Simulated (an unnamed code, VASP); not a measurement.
**One calculation of CdSe, two programs**

```
Cd Se
1.0
     4.47032    0.00000    0.00000
    -2.23516    3.87141    0.00000
     0.00000    0.00000    4.90794
Cd Se
1 1
Direct
  0.00000 0.00000 0.50000
  0.00000 0.00000 0.00000
```

Alike in both runs: task relaxation of cell and atoms; functional PBE; k mesh 12 × 12 × 12; occupations gaussian, width 0.1 eV; no spin polarisation.

|  | VASP | unnamed code |
| --- | --- | --- |
| version | VASP 6.6.1 | unnamed code |
| potentials or method | VASP PAW PBE potentials, release 64 (Cd, Se), cutoff 600 eV | scalar-relativistic, plane waves, PAW |
| valence electrons in the cell | 18 | 36 |

|  | VASP | unnamed code | unnamed code less VASP |
| --- | --- | --- | --- |
| relaxed volume (Å³/atom) | 61.55 | 77.19 | +15.645 |
| relaxed length of the cell vector where the two differ most in proportion (Å) | 5.423 | 6.091 | +0.6679 |

One of these differences is far larger than is usual between the two programs; its cause wasn't traced. VASP's potentials hold 18 valence electrons a cell and the unnamed code's 36, so a difference there can come from the potentials and not from the codes. The unnamed code's warnings: xc potential rough in thin density.

Noted on VASP's run: the volume moved by over 15 %.

Cost of the runs:

- unnamed code: 198 s of wall time on 1 thread of an Intel Xeon Platinum 8488C (Sapphire Rapids), started by `dft run input.yaml --threads 1 --pin off --max-ram 2560MiB --backend cpu --events-out ev --progress --plain --runs-dir out`.

Each time is that of a single run on a host shared with other jobs, which can slow it. The unnamed code's time covers its whole relaxation, of 17 steps. The unnamed code was a development build. These times show the scale of the cost.
